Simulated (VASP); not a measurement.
# Ge (I4_1/amd) in VASP: a series of runs

Ge is run at these levels: PBEsol; tasks: single point.

Program: VASP 6.6.1. These are calculated values, not measurements. Logs are shortened: lines on timing, memory, paths and dates and some standing lists are left out, and cuts for length are marked.

## Step 1: The cell of the first run

The structure is tetragonal, space group I4_1/amd (No. 141). Conventional cell: a = 3.920 Å, b = 3.920 Å, c = 5.658 Å, α = 90.00°, β = 90.00°, γ = 90.00°. Ge (site symmetry -4m2) has 4 Ge at 2.42 Å within 3.2 Å.

## Step 2: Single point, PBEsol (equal xx and yy strain of -2 %)

INCAR reads:

```
SYSTEM = Ge
PREC = Accurate
ENCUT = 520
EDIFF = 1E-6
ISMEAR = -1
SIGMA = 0.05
LREAL = .FALSE.
LASPH = .TRUE.
NELM = 100
ALGO = Normal
ISIF = 2
LWAVE = .FALSE.
LCHARG = .TRUE.
GGA = PS
LELF = .TRUE.
LVHAR = .TRUE.
NBANDS = 21
```

KPOINTS reads:

```
Automatic mesh
0
G
  11 11 11
  0 0 0
```

POSCAR reads:

```
Ge
1.0
    0.0000000000      2.7721946000      2.8287700000
    2.7721946000      0.0000000000      2.8287700000
    2.7721946000      2.7721946000      0.0000000000
Ge
2
Direct
    0.5000000000      0.5000000000      0.5000000000
    0.7500000000      0.7500000000      0.7500000000
```

Potentials or basis: VASP PAW PBE potentials, release 64 (Ge_d).

Started as:

```sh
$ cat potpaw_PBE.64/Ge_d/POTCAR > POTCAR
$ mpirun -np 1 vasp_std > vasp.out
```

OUTCAR:

```text
SYSTEM = Ge
   PREC = Accurate
   ENCUT = 520
   EDIFF = 1E-6
   ISMEAR = -1
   LREAL = .FALSE.
   LASPH = .TRUE.
   NELM = 100
   ISIF = 2
   GGA = PS

 ion  position               nearest neighbor table
   1  0.500  0.500  0.500-   2 2.42   2 2.42   2 2.42   2 2.42
   2  0.750  0.750  0.750-   1 2.42   1 2.42   1 2.42   1 2.42

  LATTYP: Found a body centered tetragonal cell.
 ALAT       =     3.9204752009
 C/A-ratio  =     1.4430750636

  Lattice vectors:

 A1 = (  -2.7721946000,   0.0000000000,   2.8287700000)
 A2 = (   2.7721946000,   0.0000000000,   2.8287700000)
 A3 = (   0.0000000000,   2.7721946000,  -2.8287700000)

Analysis of symmetry for initial positions (statically):
=====================================================================
 Subroutine PRICEL returns:
 Original cell was already a primitive cell.

 Routine SETGRP: Setting up the symmetry group for a
 body centered tetragonal supercell.

 Subroutine GETGRP returns: Found 16 space group operations
 (whereof  8 operations were pure point group operations)
 out of a pool of 16 trial point group operations.

The static configuration has the point symmetry D_2d.
 The point group associated with its full space group is D_4h.

Analysis of symmetry for dynamics (positions and initial velocities):
=====================================================================
 Subroutine PRICEL returns:
 Original cell was already a primitive cell.

 Routine SETGRP: Setting up the symmetry group for a
 body centered tetragonal supercell.

 Subroutine GETGRP returns: Found 16 space group operations
 (whereof  8 operations were pure point group operations)
 out of a pool of 16 trial point group operations.

The dynamic configuration has the point symmetry D_2d.
 The point group associated with its full space group is D_4h.

 Subroutine INISYM returns: Found 16 space group operations
 (whereof  8 operations are pure point group operations),
 and found     1 'primitive' translations

----------------------------------------------------------------------------------------

                                     Primitive cell

  volume of cell :      43.4786

  direct lattice vectors                    reciprocal lattice vectors
     0.000000000  2.772194600  2.828770000    -0.180362519  0.180362519  0.176755268
[... 80 lines left out ...]
   ISPIN  =      1    spin polarized calculation?
   LNONCOLLINEAR =      F non collinear calculations
   LSORBIT =      F    spin-orbit coupling
   LASPH  =      T    aspherical Exc in radial PAW
   ENCUT  =  520.0 eV  38.22 Ry    6.18 a.u.   7.36  7.36  7.29*2*pi/ulx,y,z
   NELM   =    100;   NELMIN=  2; NELMDL= -5     # of ELM steps
   EDIFF  = 0.1E-05   stopping-criterion for ELM
   LREAL  =      F    real-space projection
   EDIFFG = 0.1E-04   stopping-criterion for IOM
   NSW    =      0    number of steps for IOM
   IBRION =     -1    ionic relax: 0-MD 1-quasi-New 2-CG
   NFREE  =      0    steps in history (QN), initial steepest desc. (CG)
   ISIF   =      2    stress and relaxation
   ISYM   =      2    0-nonsym 1-usesym 2-fastsym
   POTIM  = 0.5000    time-step for ionic-motion
   TEBEG  =    0.0;   TEEND  =   0.0 temperature during run
   PSTRESS=    0.0 pullay stress
   NELECT =      28.0000    total number of electrons
   NUPDOWN=      -1.0000    fix difference up-down
   EMIN   =  10.00;   EMAX   =-10.00  energy-range for DOS
   EFERMI =   0.00;   METHOD = LEGACY
   ISMEAR =    -1;   SIGMA  =   0.05  broadening in eV -4-tet -1-fermi 0-gaus
   EFERMI_NEDOS =   21; number of points for ismear=-14 and -15
   IALGO  =     38    algorithm
   IMIX   =      4    mixing-type and parameters
     AMIX     =   0.40;   BMIX     =  1.00
     AMIX_MAG =   1.60;   BMIX_MAG =  1.00
  volume/ion in A,a.u.               =      21.74       146.70
  Fermi-wavevector in a.u.,A,eV,Ry     =   1.413739  2.671579 27.193382  1.998657
  Thomas-Fermi vector in A             =   2.535353
   LORBIT       =      0    0 simple, 1 ext, 2 COOP (PROOUT), +10 PAW based schemes
   GGA     = PS    functional components
   LHFCALC =     F    Hartree Fock is set to
   AEXX    =    0.0000 exact exchange contribution
   IVDW    =     0    specifies the selected vdW correction
   LEPSILON=     F    determine dielectric tensor
   LRPA    =     F    only Hartree local field effects (RPA)
 non-spin polarized calculation
  energy-cutoff  :      520.00
  volume of cell :       43.48
 maximum number of plane-waves:      1198
 NGX is ok and might be reduce to    30

 number of electron      28.0000011 magnetization

 Free energy of the ion-electron system (eV)
  ---------------------------------------------------
  ext. energy  EPLUGINS =         0.00000000
  ---------------------------------------------------
  free energy    TOTEN  =        -9.84572459 eV

  energy without entropy =       -9.84544141  energy(sigma->0) =       -9.84558300

 E-fermi :   5.3834     XC(G=0): -10.3230

 val. band max:        5.3198270944   @ k =   0.0000   0.0000   0.0000
 cond. band min:       5.5237332766   @ k =   0.4545  -0.0000   0.0000
 fundamental gap:      0.2039061822
 Fermi energy:         5.3833850168

 k-point     1 :       0.0000    0.0000    0.0000
  band No.  band energies     occupation
      1     -19.5621      2.00000
      2     -19.5621      2.00000
      3     -19.5563      2.00000
      4     -19.5216      2.00000
      5     -19.5189      2.00000
      6     -19.2913      2.00000
[... 565 lines left out ...]
     20      14.8649      0.00000
     21      15.3625      0.00000

 [... further k-points ...]

------------------------ aborting loop because EDIFF is reached ----------------------------------------

  FORCE on cell =-STRESS in cart. coord.  units (eV):
  Direction    XX          YY          ZZ          XY          YZ          ZX
  --------------------------------------------------------------------------------------
  -------------------------------------------------------------------------------------
  Total        1.1397048      1.1397048      0.7156730      0.0000000      0.0000000      0.0000000
  in kB       41.9979317     41.9979317     26.3724288      0.0000000      0.0000000      0.0000000
  external PRESSURE =      36.7894307 kB  Pullay stress =       0.0000000 kB

 VOLUME and BASIS-vectors are now :
 -----------------------------------------------------------------------------
  energy-cutoff  :      520.00
  volume of cell :       43.48
      direct lattice vectors                 reciprocal lattice vectors
     0.000000000  2.772194600  2.828770000    -0.180362519  0.180362519  0.176755268
     2.772194600  0.000000000  2.828770000     0.180362519 -0.180362519  0.176755268
     2.772194600  2.772194600  0.000000000     0.180362519  0.180362519 -0.176755268

 POSITION                                       TOTAL-FORCE (eV/Angst)
 -----------------------------------------------------------------------------------
      2.77219      2.77219      2.82877         0.000000      0.000000     -0.000000
      4.15829      4.15829      4.24315         0.000000      0.000000      0.000000
 -----------------------------------------------------------------------------------
    total drift:                                0.000000     -0.000000     -0.000000

  FREE ENERGIE OF THE ION-ELECTRON SYSTEM (eV)
  ---------------------------------------------------
  free  energy   TOTEN  =        -9.8457245896 eV

  energy  without entropy=       -9.8454414131  energy(sigma->0) =       -9.84558300
```

stdout:

```text
POSCAR found type information on POSCAR Ge
 POSCAR found :  1 types and       2 ions
 scaLAPACK will be used
 -----------------------------------------------------------------------------
|                                                                             |
|                                                                             |
|     You enforced a specific xc type in the INCAR file but a different       |
|     I HOPE YOU KNOW WHAT YOU ARE DOING!                                     |
|                                                                             |
 -----------------------------------------------------------------------------

 LDA part: xc-table for (Slater+PW92), standard interpolation
 POSCAR, INCAR and KPOINTS ok, starting setup
 FFT: planning ... GRIDC
 FFT: planning ... GRID_SOFT
 FFT: planning ... GRID
 WAVECAR not read
 entering main loop
```

It took 73 s on 1 thread of Intel Xeon Platinum 8488C (Sapphire Rapids), shared host; peak memory 0.22 GiB.

What came out:

| Item | Value |
| --- | --- |
| Free energy | -9.8457 eV |
| Pressure | 3.7 GPa |
| Band gap on the k mesh | 0.20 eV (least direct gap 0.31 eV) |

Stress tensor (GPa, compression positive):
```
4.20 0.00 0.00
0.00 4.20 0.00
0.00 0.00 2.64
```

Caveat: the cell differs from its parent crystal (equal xx and yy strain of -2 %); the cell stands under pressure; the PAW data sets were made with another functional, which shifts forces and pressure a little.

## Step 3: Single point, PBEsol (zz strain of -2 %)

INCAR reads:

```
  ALGO = Normal
  EDIFF = 1E-7
  ENCUT = 520
  GGA = PS
  ISIF = 2
  ISMEAR = -1
  LASPH = T
  LCHARG = F
  LREAL = F
  LWAVE = F
  NBANDS = 21
  NELM = 60
  PREC = Accurate
  SIGMA = 0.05
```

KPOINTS reads:

```
k-points
0
Gamma
  11 11 11
```

POSCAR reads:

```
Ge
1.0
    0.0000000000      2.8287700000      2.7721946000
    2.8287700000      0.0000000000      2.7721946000
    2.8287700000      2.8287700000      0.0000000000
Ge
2
Direct
    0.5000000000      0.5000000000      0.5000000000
    0.7500000000      0.7500000000      0.7500000000
```

Potentials or basis: VASP PAW PBE potentials, release 64 (Ge_d).

Started as:

```sh
$ cat potpaw_PBE.64/Ge_d/POTCAR > POTCAR
$ mpirun -np 1 vasp_std > vasp.out
```

Wall time 70 s (1 thread of Intel Xeon Platinum 8488C (Sapphire Rapids), shared host); peak memory 0.23 GiB.

The run converged. Its results:

```yaml
Free_energy: -9.8620 eV
Pressure: 2.0 GPa
Band_gap_on_the_k_mesh: 0.07 eV
```

Stress tensor (GPa, compression positive):
```
1.57 0.00 0.00
0.00 1.57 0.00
0.00 0.00 2.98
```

Levels at points of the mesh, in eV from the valence-band top:
```
           k point  band 12  band 13  band 14  band 15  band 16  band 17
(0.00, 0.00, 0.00)    -0.16    -0.16     0.00     0.07     2.37     2.47
```

Caveat: the cell differs from its parent crystal (zz strain of -2 %); the PAW data sets were made with another functional, which shifts forces and pressure a little.

[end of part 1 of 2]

The gap in the log of VASP goes by the Fermi energy; the results here count the filled bands.